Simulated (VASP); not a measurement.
# Li (Pm-3m) in VASP: single point with PBE

Aim: the single point of Li with PBE.

Everything below comes from runs of VASP 6.6.1. Logs are shortened: lines on timing, memory, paths and dates and some standing lists are left out, and cuts for length are marked.

## 1. The cell of the first run

Symmetry: Pm-3m, No. 221, cubic system. The conventional cell has a = 4.118 Å, b = 4.118 Å, c = 4.118 Å, α = 90.00°, β = 90.00°, γ = 90.00°. Li (site symmetry 4/mmm) has 8 Li at 2.91 Å within 3.8 Å.

This isn't the form of Li at room conditions, which is bcc.

## 2. Single point, PBE

File POSCAR:

```
Li
1.0
    4.1179578463      0.0000000000      0.0000000000
    0.0000000000      4.1179578463      0.0000000000
    0.0000000000      0.0000000000      4.1179578463
Li
3
Direct
    0.0000000000      0.5000000000      0.5000000000
    0.5000000000      0.0000000000      0.5000000000
    0.5000000000      0.5000000000      0.0000000000
```

File INCAR.step1:

```
PREC = Accurate ; ENCUT = 650
EDIFF = 1E-6 ; ISMEAR = 0
SIGMA = 0.1 ; LREAL = F
LASPH = T ; NELM = 120
ALGO = Normal ; ISIF = 2
LWAVE = F ; LCHARG = T
GGA = PE ; NBANDS = 12
GGA_COMPAT = F ; NEDOS = 2001
LORBIT = 11
```

File KPOINTS.step1:

```
regular mesh
0
Gamma
  12 12 12
```

File INCAR.step2:

```
PREC = Accurate ; ENCUT = 650
EDIFF = 1E-6 ; ISMEAR = -5
SIGMA = 0.1 ; LREAL = F
LASPH = T ; NELM = 120
ALGO = Normal ; ISIF = 2
LWAVE = F ; LCHARG = F
GGA = PE ; LORBIT = 11
NEDOS = 2001 ; ICHARG = 11
GGA_COMPAT = F
```

File KPOINTS.step2:

```
regular mesh
0
Gamma
  18 18 18
```

Potentials or basis: VASP PAW PBE potentials, release 64 (Li_sv).

Launch:

```console
$ cat potpaw_PBE.64/Li_sv/POTCAR > POTCAR
$ cp INCAR.step1 INCAR
$ cp KPOINTS.step1 KPOINTS
$ mpirun -np 1 vasp_std > vasp.out
$ cp INCAR.step2 INCAR
$ cp KPOINTS.step2 KPOINTS
$ mpirun -np 1 vasp_std > vasp.out
```

OUTCAR:

```text
PREC = Accurate
   ENCUT = 650
   EDIFF = 1E-6
   ISMEAR = -5
   LREAL = F
   LASPH = T
   NELM = 120
   ISIF = 2
   GGA = PE
   LORBIT = 11
   ICHARG = 11

 ion  position               nearest neighbor table
   1  0.000  0.500  0.500-
   2  0.500  0.000  0.500-
   3  0.500  0.500  0.000-

  LATTYP: Found a simple cubic cell.
 ALAT       =     4.1179578463

  Lattice vectors:

 A1 = (   4.1179578463,   0.0000000000,   0.0000000000)
 A2 = (   0.0000000000,   4.1179578463,   0.0000000000)
 A3 = (   0.0000000000,   0.0000000000,   4.1179578463)

Analysis of symmetry for initial positions (statically):
=====================================================================
 Subroutine PRICEL returns:
 Original cell was already a primitive cell.

 Routine SETGRP: Setting up the symmetry group for a
 simple cubic supercell.

 Subroutine GETGRP returns: Found 48 space group operations
 (whereof 48 operations were pure point group operations)
 out of a pool of 48 trial point group operations.

The static configuration has the point symmetry O_h .

Analysis of symmetry for dynamics (positions and initial velocities):
=====================================================================
 Subroutine PRICEL returns:
 Original cell was already a primitive cell.

 Routine SETGRP: Setting up the symmetry group for a
 simple cubic supercell.

 Subroutine GETGRP returns: Found 48 space group operations
 (whereof 48 operations were pure point group operations)
 out of a pool of 48 trial point group operations.

The dynamic configuration has the point symmetry O_h .

 Subroutine INISYM returns: Found 48 space group operations
 (whereof 48 operations are pure point group operations),
 and found     1 'primitive' translations

----------------------------------------------------------------------------------------

                                     Primitive cell

  volume of cell :      69.8306

  direct lattice vectors                    reciprocal lattice vectors
     4.117957846  0.000000000  0.000000000     0.242838814  0.000000000  0.000000000
     0.000000000  4.117957846  0.000000000     0.000000000  0.242838814  0.000000000
     0.000000000  0.000000000  4.117957846     0.000000000  0.000000000  0.242838814

  length of vectors
     4.117957846  4.117957846  4.117957846     0.242838814  0.242838814  0.242838814

  position of ions in fractional coordinates (direct lattice)
     0.000000000  0.500000000  0.500000000
     0.500000000  0.000000000  0.500000000
     0.500000000  0.500000000  0.000000000

  ion indices of the primitive-cell ions
   primitive index   ion index
                 1           1
                 2           2
                 3           3

----------------------------------------------------------------------------------------

 KPOINTS: regular mesh

Automatic generation of k-mesh.
 Grid dimensions read from file:
 generate k-points for:   18   18   18

 Generating k-lattice:

  Cartesian coordinates                     Fractional coordinates (reciprocal lattice)
     0.013491045  0.000000000  0.000000000     0.055555556  0.000000000  0.000000000
     0.000000000  0.013491045  0.000000000     0.000000000  0.055555556  0.000000000
     0.000000000  0.000000000  0.013491045     0.000000000  0.000000000  0.055555556

  Length of vectors
     0.013491045  0.013491045  0.013491045

  Shift w.r.t. Gamma in fractional coordinates (k-lattice)
     0.000000000  0.000000000  0.000000000

 TETIRR: Found   2900 inequivalent tetrahedra from    34992

 Subroutine IBZKPT returns following result:
 ===========================================

 Found    220 irreducible k-points:

 Following reciprocal coordinates:
            Coordinates               Weight
  0.000000  0.000000  0.000000      1.000000
  0.055556  0.000000  0.000000      6.000000
  0.111111  0.000000  0.000000      6.000000
  0.166667  0.000000  0.000000      6.000000
  0.222222  0.000000  0.000000      6.000000
  0.277778  0.000000  0.000000      6.000000
[... 16 lines left out ...]
  0.277778  0.111111  0.000000     24.000000
  0.333333  0.111111  0.000000     24.000000
 [... further k-points ...]
   k-points           NKPTS =    220   k-points in BZ     NKDIM =    220   number of bands    NBANDS=      8
   number of dos      NEDOS =   2001   number of ions     NIONS =      3
   total plane-waves  NPLWV =  46656
   dimension x,y,z NGX =    36 NGY =   36 NGZ =   36
   dimension x,y,z NGXF=    72 NGYF=   72 NGZF=   72
   ions per type =               3
   NGX,Y,Z   is equivalent  to a cutoff of  14.53, 14.53, 14.53 a.u.
   NGXF,Y,Z  is equivalent  to a cutoff of  29.07, 29.07, 29.07 a.u.
 SYSTEM =  unknown system
   PREC   = accura    normal or accurate (medium, high low for compatibility)
   ISTART =      0    job   : 0-new  1-cont  2-samecut
   ICHARG =     11    charge: 1-file 2-atom 10-const
   ISPIN  =      1    spin polarized calculation?
   LNONCOLLINEAR =      F non collinear calculations
   LSORBIT =      F    spin-orbit coupling
   LASPH  =      T    aspherical Exc in radial PAW
   ENCUT  =  650.0 eV  47.77 Ry    6.91 a.u.   8.56  8.56  8.56*2*pi/ulx,y,z
   NELM   =    120;   NELMIN=  2; NELMDL=  0     # of ELM steps
   EDIFF  = 0.1E-05   stopping-criterion for ELM
   LREAL  =      F    real-space projection
   EDIFFG = 0.1E-04   stopping-criterion for IOM
   NSW    =      0    number of steps for IOM
   IBRION =     -1    ionic relax: 0-MD 1-quasi-New 2-CG
   NFREE  =      0    steps in history (QN), initial steepest desc. (CG)
   ISIF   =      2    stress and relaxation
   ISYM   =      2    0-nonsym 1-usesym 2-fastsym
   POTIM  = 0.5000    time-step for ionic-motion
   TEBEG  =    0.0;   TEEND  =   0.0 temperature during run
   PSTRESS=    0.0 pullay stress
   NELECT =       9.0000    total number of electrons
   NUPDOWN=      -1.0000    fix difference up-down
   EMIN   =  10.00;   EMAX   =-10.00  energy-range for DOS
   EFERMI =   0.00;   METHOD = LEGACY
   ISMEAR =    -5;   SIGMA  =   0.10  broadening in eV -4-tet -1-fermi 0-gaus
   EFERMI_NEDOS =   21; number of points for ismear=-14 and -15
   IALGO  =     38    algorithm
   IMIX   =      4    mixing-type and parameters
     AMIX     =   0.40;   BMIX     =  1.00
     AMIX_MAG =   1.60;   BMIX_MAG =  1.00
  volume/ion in A,a.u.               =      23.28       157.08
  Fermi-wavevector in a.u.,A,eV,Ry     =   0.826940  1.562689  9.304059  0.683829
  Thomas-Fermi vector in A             =   1.939058
   LORBIT       =     11    0 simple, 1 ext, 2 COOP (PROOUT), +10 PAW based schemes
   GGA     = PE    functional components
   LHFCALC =     F    Hartree Fock is set to
   AEXX    =    0.0000 exact exchange contribution
   IVDW    =     0    specifies the selected vdW correction
   LEPSILON=     F    determine dielectric tensor
   LRPA    =     F    only Hartree local field effects (RPA)
 non-spin polarized calculation
 Fermi weights with tetrahedron method with Bloechl corrections
  energy-cutoff  :      650.00
  volume of cell :       69.83
 maximum number of plane-waves:      2666
 NGX is ok and might be reduce to    36

 number of electron       9.0000016 magnetization

 Free energy of the ion-electron system (eV)
  ---------------------------------------------------
  ext. energy  EPLUGINS =         0.00000000
  ---------------------------------------------------
  free energy    TOTEN  =        -5.22553201 eV

  energy without entropy =       -5.22553201  energy(sigma->0) =       -5.22553201

 E-fermi :   0.1733     XC(G=0):  -6.6581

 val. band max:        0.1845211168   @ k =   0.3889   0.3889   0.1111
 cond. band min:       0.1733414953   @ k =   0.4444   0.3333   0.2778
 fundamental gap:     -0.0111796214
 Fermi energy:         0.1733021117

 k-point     1 :       0.0000    0.0000    0.0000
  band No.  band energies     occupation
      1     -46.5904      2.00000
      2     -46.5597      2.00000
      3     -46.5597      2.00000
      4      -3.0822      2.00000
      5       2.7317      0.00000
      6       2.7317      0.00000
      7       2.7317      0.00000
      8       5.3863      0.00000

 k-point     2 :       0.0556    0.0000    0.0000
  band No.  band energies     occupation
      1     -46.5902      2.00000
      2     -46.5600      2.00000
      3     -46.5597      2.00000
      4      -3.0613      2.00000
      5       2.5457      0.00000
      6       2.7570      0.00000
      7       2.7570      0.00000
      8       5.5046      0.00000

 k-point     3 :       0.1111    0.0000    0.0000
  band No.  band energies     occupation
      1     -46.5896      2.00000
      2     -46.5606      2.00000
      3     -46.5597      2.00000
      4      -2.9986      2.00000
      5       2.1036      0.00000
      6       2.8327      0.00000
      7       2.8327      0.00000
      8       5.6926      0.00000

 k-point     4 :       0.1667    0.0000    0.0000
  band No.  band energies     occupation
      1     -46.5886      2.00000
      2     -46.5616      2.00000
      3     -46.5598      2.00000
      4      -2.8945      2.00000
      5       1.5633      0.00000
      6       2.9579      0.00000
      7       2.9579      0.00000
      8       5.8171      0.00000

 k-point     5 :       0.2222    0.0000    0.0000
  band No.  band energies     occupation
      1     -46.5873      2.00000
      2     -46.5629      2.00000
      3     -46.5598      2.00000
      4      -2.7485      2.00000
      5       1.0038      0.00000
      6       3.1311      0.00000
      7       3.1311      0.00000
      8       5.9049      0.00000

 k-point     6 :       0.2778    0.0000    0.0000
  band No.  band energies     occupation
      1     -46.5857      2.00000
      2     -46.5644      2.00000
      3     -46.5597      2.00000
      4      -2.5603      2.00000
      5       0.4584      0.01312
      6       3.3491      0.00000
      7       3.3491      0.00000
      8       5.9730      0.00000

 k-point     7 :       0.3333    0.0000    0.0000
  band No.  band energies     occupation
      1     -46.5839      2.00000
      2     -46.5661      2.00000
      3     -46.5597      2.00000
      4      -2.3292      2.00000
      5      -0.0581      1.85664
      6       3.6051      0.00000
      7       3.6051      0.00000
      8       5.8841      0.00000
[... 133 lines left out ...]
 k-point    20 :       0.1111    0.1111    0.0000
  band No.  band energies     occupation
      1     -46.5888      2.00000
      2     -46.5610      2.00000
      3     -46.5602      2.00000
      4      -2.9154      2.00000
      5       2.0486      0.00000
      6       2.3599      0.00000
      7       2.9337      0.00000
      8       5.9178      0.00000

 k-point    21 :       0.1667    0.1111    0.0000
  band No.  band energies     occupation
      1     -46.5878      2.00000
      2     -46.5618      2.00000
      3     -46.5603      2.00000
      4      -2.8114      2.00000
      5       1.6095      0.00000
      6       2.3763      0.00000
      7       3.0590      0.00000
      8       5.8638      0.00000

 k-point    22 :       0.2222    0.1111    0.0000
  band No.  band energies     occupation
      1     -46.5865      2.00000
      2     -46.5630      2.00000
      3     -46.5603      2.00000
      4      -2.6654      2.00000
      5       1.0679      0.00000
      6       2.5181      0.00000
      7       3.2324      0.00000
      8       5.7053      0.00000

 k-point    23 :       0.2778    0.1111    0.0000
  band No.  band energies     occupation
      1     -46.5850      2.00000
      2     -46.5645      2.00000
      3     -46.5603      2.00000
      4      -2.4774      2.00000
      5       0.5296     -0.08667
      6       2.7105      0.00000
      7       3.4507      0.00000
      8       5.4631      0.00000

 k-point    24 :       0.3333    0.1111    0.0000
  band No.  band energies     occupation
      1     -46.5832      2.00000
      2     -46.5662      2.00000
      3     -46.5603      2.00000
      4      -2.2471      2.00000
      5       0.0170      1.67403
      6       2.9412      0.00000
      7       3.7072      0.00000
      8       5.1616      0.00000

 [... further k-points ...]

------------------------ aborting loop because EDIFF is reached ----------------------------------------

  FORCE on cell =-STRESS in cart. coord.  units (eV):
  Direction    XX          YY          ZZ          XY          YZ          ZX
  --------------------------------------------------------------------------------------
  -------------------------------------------------------------------------------------
  Total       -0.0594865     -0.0594865     -0.0594865      0.0000000      0.0000000     -0.0000000
  in kB       -1.3648451     -1.3648451     -1.3648451      0.0000000      0.0000000     -0.0000000
  external PRESSURE =      -1.3648451 kB  Pullay stress =       0.0000000 kB

 VOLUME and BASIS-vectors are now :
 -----------------------------------------------------------------------------
  energy-cutoff  :      650.00
  volume of cell :       69.83
      direct lattice vectors                 reciprocal lattice vectors
     4.117957846  0.000000000  0.000000000     0.242838814  0.000000000  0.000000000
     0.000000000  4.117957846  0.000000000     0.000000000  0.242838814  0.000000000
     0.000000000  0.000000000  4.117957846     0.000000000  0.000000000  0.242838814

 POSITION                                       TOTAL-FORCE (eV/Angst)
 -----------------------------------------------------------------------------------
      0.00000      2.05898      2.05898         0.000000      0.000000      0.000000
      2.05898      0.00000      2.05898         0.000000      0.000000      0.000000
      2.05898      2.05898      0.00000         0.000000      0.000000      0.000000
 -----------------------------------------------------------------------------------
    total drift:                                0.000000      0.000000      0.000000

  FREE ENERGIE OF THE ION-ELECTRON SYSTEM (eV)
  ---------------------------------------------------
  free  energy   TOTEN  =        -5.2255320121 eV

  energy  without entropy=       -5.2255320121  energy(sigma->0) =       -5.22553201

 total charge

# of ion       s       p       d       tot
------------------------------------------
    1        2.034   0.040   0.000   2.074
    2        2.034   0.040   0.000   2.074
    3        2.034   0.040   0.000   2.074
--------------------------------------------------
tot          6.102   0.120   0.000   6.222
```

Wall time 1.9 min (1 thread of Intel Xeon 8481C, shared host); peak memory 0.28 GiB.

What came out:

- Valence electrons inside the program's atomic spheres: Li 2.07

Levels at points of the mesh, in eV from the Fermi level:
```
           k point  band 2  band 3  band 4  band 5  band 6  band 7
(0.00, 0.00, 0.00)  -46.73  -46.73   -3.26    2.56    2.56    2.56
(0.50, 0.00, 0.00)  -46.74  -46.73   -1.59   -1.52    4.08    4.08
(0.50, 0.50, 0.00)  -46.74  -46.74   -0.55    0.09    0.61    0.61
(0.50, 0.50, 0.50)  -46.74  -46.74   -0.18    1.28    1.28    1.28
```
